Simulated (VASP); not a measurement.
**AlNi: single point with r2SCAN**

Crystal: AlNi.

```
Al Ni
1.0
     2.92549    0.00000    0.00000
     0.00000    2.92549    0.00000
     0.00000    0.00000    2.92549
Al Ni
1 1
Direct
  0.00000 0.00000 0.00000
  0.50000 0.50000 0.50000
```

```
Program             : VASP 6.6.1
Task                : single point
Functional          : r2SCAN
Potentials or basis : VASP PAW PBE potentials, release 64 (Al, Ni)
Cutoff              : 660 eV
k mesh              : 9 × 9 × 9
Occupations         : gaussian, width 0.0102 eV
Spin                : no spin polarisation
```

```json
{"Pressure": "-10.3 GPa", "Band gap on the k mesh": "zero (an odd number of electrons rules out a gap without spin polarisation)"}
```

Levels at points of the mesh, in eV from the Fermi level:
| k point | band 3 | band 4 | band 5 | band 6 | band 7 | band 8 | band 9 | band 10 |
| --- | --- | --- | --- | --- | --- | --- | --- | --- |
| (0.00, 0.00, 0.00) | -3.17 | -1.56 | -1.56 | -1.56 | 5.65 | 5.65 | 5.65 | 8.20 |

Wall time 68 s on 1 thread of Intel Xeon 8481C (shared host), peak memory 0.17 GiB.

Caveat: the cell stands under tension; the PAW data sets were made with another functional, which shifts forces and pressure a little. Spin polarisation is off, so any magnetic state and its effect on volume and gap are missing.
